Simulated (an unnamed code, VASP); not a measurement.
**One calculation of Fe, two programs**

Contents of INCAR:

```
PREC     = Accurate       # precision mode
ENCUT    = 600            # plane-wave cutoff, eV
EDIFF    = 1E-6           # SCF threshold, eV
ISMEAR   = -1             # smearing method
SIGMA    = 0.03           # smearing width, eV
LREAL    = False          # projectors in reciprocal space
LASPH    = True           # aspherical terms in the spheres
NELM     = 120            # most SCF steps
ALGO     = Normal         # electronic algorithm
ISIF     = 2              # what is computed and relaxed
LWAVE    = False          # write WAVECAR
LCHARG   = True           # write CHGCAR
GGA      = CA             # functional
LELF     = True           # ELF
LVHAR    = True         
NBANDS   = 10             # bands
GGA_COMPAT= False
```

The input KPOINTS:

```
regular mesh
0
Gamma
  16 16 16
```

The input POSCAR:

```
Fe
1.0
   -1.3498227879      1.3498227879      1.3498227879
    1.3498227879     -1.3498227879      1.3498227879
    1.3498227879      1.3498227879     -1.3498227879
Fe
1
Direct
    0.0000000000      0.0000000000      0.0000000000
```

Input for the unnamed code:

```yaml
crystal:
  lattice:
    - [-1.3498227879, 1.3498227879, 1.3498227879]
    - [1.3498227879, -1.3498227879, 1.3498227879]
    - [1.3498227879, 1.3498227879, -1.3498227879]
  atoms:
    - { symbol: Fe, position: [0.0, 0.0, 0.0] }
hamiltonian:
  xc: lda
  pseudopotentials:
    kind: paw
    paw:
      Fe: "pseudopotentials/Fe.paw"
basis:
  ecutwfc: 420
  fft_grid_basis: typed
kpoints:
  mp_grid: { grid: [16, 16, 16], shift: [0, 0, 0] }
magnetization:
  spin_polarized: false
scf:
  occupations: { method: fermi_dirac, width: 0.03 }
  lower_state_search: "off"
output:
  stress: true
  write_density: true
  write_potential: true
  elf: true
  volumetric_format: npy
```

Alike in both runs: task single point; functional LDA; k mesh 16 × 16 × 16; occupations fermi-dirac, width 0.03 eV; no spin polarisation.

|  | VASP | unnamed code |
| --- | --- | --- |
| version | VASP 6.6.1 | unnamed code |
| potentials or method | VASP PAW LDA potentials, release 64 (Fe), cutoff 600 eV | plane waves (420 eV) with PAW, scalar-relativistic |
| valence electrons in the cell | 8 | 16 |

The unnamed code gave:

```
pressure (GPa) : -1.0
```

Problem. Which values does VASP return?

Solution. Pressure (GPa): -1.4.

LDA's correlation is that of Perdew and Zunger in VASP and of Perdew and Wang (1992) in the unnamed code. VASP's potentials hold 8 valence electrons a cell and the unnamed code's 16, so a difference there can come from the potentials and not from the codes.

How long it took:

|  | unnamed code | VASP |
| --- | --- | --- |
| wall time | 0.88 s | not given |
| run on | 2 threads | 1 core |
| processor | Arm Neoverse V2 | Intel Xeon 6975P-C (Granite Rapids) |
| launch command | `dft run input.yaml --threads 2 --pin off --max-ram 5120MiB --backend cpu --events-out ev --progress --plain --runs-dir out` | `mpirun -np 1 vasp_std > vasp.out` |

Each time is that of a single run on a shared host, so it is rough. A run may also have computed things that aren't shown. The unnamed code was a development build.
